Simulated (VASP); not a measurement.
**SnO: single point with LDA**

SnO:

```xyz
4
Lattice="3.7986 0.0000 0.0000 0.0000 3.7986 0.0000 0.0000 0.0000 4.8408" Properties=species:S:1:pos:R:3 pbc="T T T"
Sn    1.8993    0.0000    1.1468
Sn    0.0000    1.8993    3.6940
O     0.0000    0.0000    0.0000
O     1.8993    1.8993    0.0000
```

```yaml
Program: VASP 6.6.1
Task: single point
Functional: LDA
Potentials_or_basis: VASP PAW LDA potentials, release 64 (Sn_d, O)
Cutoff: 600 eV
k_mesh: 3 × 3 × 2
Occupations: gaussian, width 0.01 eV
Spin: no spin polarisation
Dipole_correction: no
Further_INCAR_settings: ALGO = Normal; EDIFF = 1e-06; NBANDS = 28
```

```yaml
Pressure: -2.1 GPa
Largest_force: 0.039 eV/Å
Band_gap_on_the_k_mesh: 1.12 eV (least direct gap 2.08 eV)
```

Forces in eV/Å, atoms in the order of the input:
```
Sn   0.000  0.000  0.039
Sn   0.000  0.000 -0.039
O    0.000  0.000  0.000
O    0.000  0.000  0.000
```

Stress tensor (GPa, compression positive):
```
-1.92  0.00  0.00
 0.00 -1.92  0.00
 0.00  0.00 -2.52
```

Levels at points of the mesh, in eV from the valence-band top:
```
           k point  band 18  band 19  band 20  band 21  band 22  band 23
(0.00, 0.00, 0.00)    -3.20    -3.20     0.00     2.08     4.22     4.75
(0.00, 0.00, 0.50)    -3.22    -3.09    -2.17     1.53     2.97     2.97
```

Run time: 18 s on 1 thread of Intel Xeon 8481C (shared host), peak memory 0.16 GiB.

Caveat: the k points lie up to 0.65 Å⁻¹ apart; spin-orbit coupling is left out, which moves the levels of the heavy elements. A k mesh can miss the band edges.
